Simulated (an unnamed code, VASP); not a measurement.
# Ge: VASP beside the unnamed code

INCAR

```
  ALGO = Normal
  EDIFF = 1E-7
  EDIFFG = -0.015
  ENCUT = 600
  GGA = PE
  IBRION = 2
  ISIF = 3
  ISMEAR = 0
  LASPH = True
  LCHARG = False
  LREAL = False
  LWAVE = False
  NELM = 80
  NSW = 80
  PREC = Accurate
  SIGMA = 0.1
```

The input KPOINTS:

```
k-points
0
Gamma
  10 10 8
```

File POSCAR:

```
Ge
1.0
    2.8806361300      2.8806361300      0.0000000000
   -2.8806361300      2.8806361300      0.0000000000
    0.0000000000      0.0000000000      5.7612722600
Ge
4
Direct
    0.0000000000      0.0000000000      0.0000000000
    0.5000000000      0.5000000000      0.5000000000
    0.5000000000      0.0000000000      0.2500000000
    0.0000000000      0.5000000000      0.7500000000
```

Input for the unnamed code:

```yaml
crystal:
  lattice:
    - [2.88063613, 2.88063613, 0.0]
    - [-2.88063613, 2.88063613, 0.0]
    - [0.0, 0.0, 5.76127226]
  atoms:
    - { symbol: Ge, position: [0.0, 0.0, 0.0] }
    - { symbol: Ge, position: [0.5, 0.5, 0.5] }
    - { symbol: Ge, position: [0.5, 0.0, 0.25] }
    - { symbol: Ge, position: [0.0, 0.5, 0.75] }
basis:
  ecutwfc: 420
kpoints:
  mp_grid: { grid: [10, 10, 8] }
hamiltonian:
  xc: pbe
scf:
  occupations: { method: gaussian, width: 0.1 }
output:
  forces: true
  stress: true
  eigenvalues: true
relax:
  adjacent_minimum: "off"
  f_tol: 0.015
  max_steps: 60
  cell: { stress_tol: 0.15 }
```

Alike in both runs: task relaxation of cell and atoms; functional PBE; k mesh 10 × 10 × 8; occupations gaussian, width 0.1 eV; no spin polarisation.

|  | VASP | unnamed code |
| --- | --- | --- |
| version | VASP 6.6.1 | unnamed code |
| potentials or method | VASP PAW PBE potentials, release 64 (Ge_d) | scalar-relativistic, plane waves, PAW |
| plane-wave cutoff (eV) | 600 | 420 |
| valence electrons in the cell | 56 | 56 |

```csv
,VASP,unnamed code,unnamed code less VASP
"gap on the k mesh at the Fermi level, each at its own relaxed structure (eV)",none,none,-
relaxed volume (Å³/atom),23.90,23.90,0.000
relaxed length of the cell vector where the two differ most in proportion (Å),4.074,4.074,0.0000
```

A gap of «none» marks a metal or a gap that the smearing closes.

Noted on VASP's run: the relaxation stopped at its first step, so nothing moved.

How long it took:

- unnamed code: 34 s of wall time on 1 thread of an Arm Neoverse V2, started by `dft run input.yaml --threads 1 --pin off --max-ram 2560MiB --backend cpu --events-out ev --progress --plain --runs-dir out`.

Each run was timed once on a host shared with other jobs, which can slow it. The unnamed code's time covers its whole relaxation, of 2 steps. The unnamed code was a development build. These times show the scale of the cost.
